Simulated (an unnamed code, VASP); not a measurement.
## One calculation of LiTaH6, two programs

The input INCAR:

```
SYSTEM = LiTaH6
  ALGO = Normal
  EDIFF = 1E-6
  EDIFFG = -0.01
  ENCUT = 600
  GGA = PE
  IBRION = 2
  ISIF = 3
  ISMEAR = 0
  LASPH = .TRUE.
  LCHARG = .FALSE.
  LREAL = .FALSE.
  LWAVE = .FALSE.
  NELM = 100
  NSW = 100
  PREC = Accurate
  SIGMA = 0.02
```

Contents of KPOINTS:

```
k-points
0
G
  12 12 8
  0 0 0
```

Contents of POSCAR:

```
LiTaH6
1.0
    2.9522548090     -1.6610638616      0.0000000000
    2.9522548090      1.6610638616      0.0000000000
   -2.0710236770      0.0000000000      5.5025006089
Li Ta H
1 1 6
Direct
    0.6483550333      0.3516449667      0.0000000000
    0.0958384544      0.9041615456      0.5000000000
    0.2732417337      0.9223982031      0.8397159773
    0.8305192967      0.4626833836      0.6838677054
    0.0776017969      0.7267582663      0.1602840227
    0.5373166164      0.1694807033      0.3161322946
    0.9288336158      0.4030050818      0.3491948248
    0.5969949182      0.0711663842      0.6508051752
```

Input for the unnamed code:

```yaml
crystal:
  lattice:
    - [2.952254809, -1.6610638616, 0.0]
    - [2.952254809, 1.6610638616, 0.0]
    - [-2.071023677, 0.0, 5.5025006089]
  atoms:
    - { symbol: Li, position: [0.6483550333, 0.3516449667, 0.0] }
    - { symbol: Ta, position: [0.0958384544, 0.9041615456, 0.5] }
    - { symbol: H, position: [0.2732417337, 0.9223982031, 0.8397159773] }
    - { symbol: H, position: [0.8305192967, 0.4626833836, 0.6838677054] }
    - { symbol: H, position: [0.0776017969, 0.7267582663, 0.1602840227] }
    - { symbol: H, position: [0.5373166164, 0.1694807033, 0.3161322946] }
    - { symbol: H, position: [0.9288336158, 0.4030050818, 0.3491948248] }
    - { symbol: H, position: [0.5969949182, 0.0711663842, 0.6508051752] }
basis:
  ecutwfc: 420
kpoints:
  mp_grid: { grid: [12, 12, 8] }
hamiltonian:
  xc: pbe
scf:
  occupations: { method: gaussian, width: 0.02 }
output:
  forces: true
  stress: true
  eigenvalues: true
relax:
  adjacent_minimum: "off"
  f_tol: 0.01
  max_steps: 80
  cell: { stress_tol: 0.05 }
```

Change from the starting cell: the structure that the rattled cell fell into.

Alike in both runs: task relaxation of cell and atoms; functional PBE; k mesh 12 × 12 × 8; occupations gaussian, width 0.02 eV; no spin polarisation.

|  | VASP | unnamed code |
| --- | --- | --- |
| version | VASP 6.6.1 | unnamed code |
| potentials or method | VASP PAW PBE potentials, release 64 (Li_sv, Ta_pv, H) | scalar-relativistic, plane waves, PAW |
| plane-wave cutoff (eV) | 600 | 420 |
| valence electrons in the cell | 20 | 22 |

```csv
,VASP,unnamed code,unnamed code less VASP
"gap on the k mesh at the Fermi level, each at its own relaxed structure (eV)",0.48,0.49,+0.007
relaxed volume (Å³/atom),6.75,6.73,-0.013
relaxed length of the cell vector where the two differ most in proportion (Å),3.387,3.384,-0.0028
```

VASP's potentials hold 20 valence electrons a cell and the unnamed code's 22, so a difference there can come from the potentials and not from the codes.

Spin-orbit coupling is off throughout. Noted on VASP's run: the cutoff is under 1.25 times that of the potentials, so the pressure is a little rough.

Run times:

|  | unnamed code | VASP |
| --- | --- | --- |
| wall time | 225 s | not given |
| run on | 1 thread | 1 core |
| processor | Intel Xeon Platinum 8375C (Ice Lake) | virtual AMD Turin |
| launch command | `dft run input.yaml --threads 1 --pin off --max-ram 2560MiB --backend cpu --events-out ev --progress --plain --runs-dir out` | `mpirun -np 1 vasp_std > vasp.out` |

Each run was timed once on a host shared with other jobs, which can slow it. The unnamed code's time covers its whole relaxation, of 6 steps. The unnamed code was a development build.
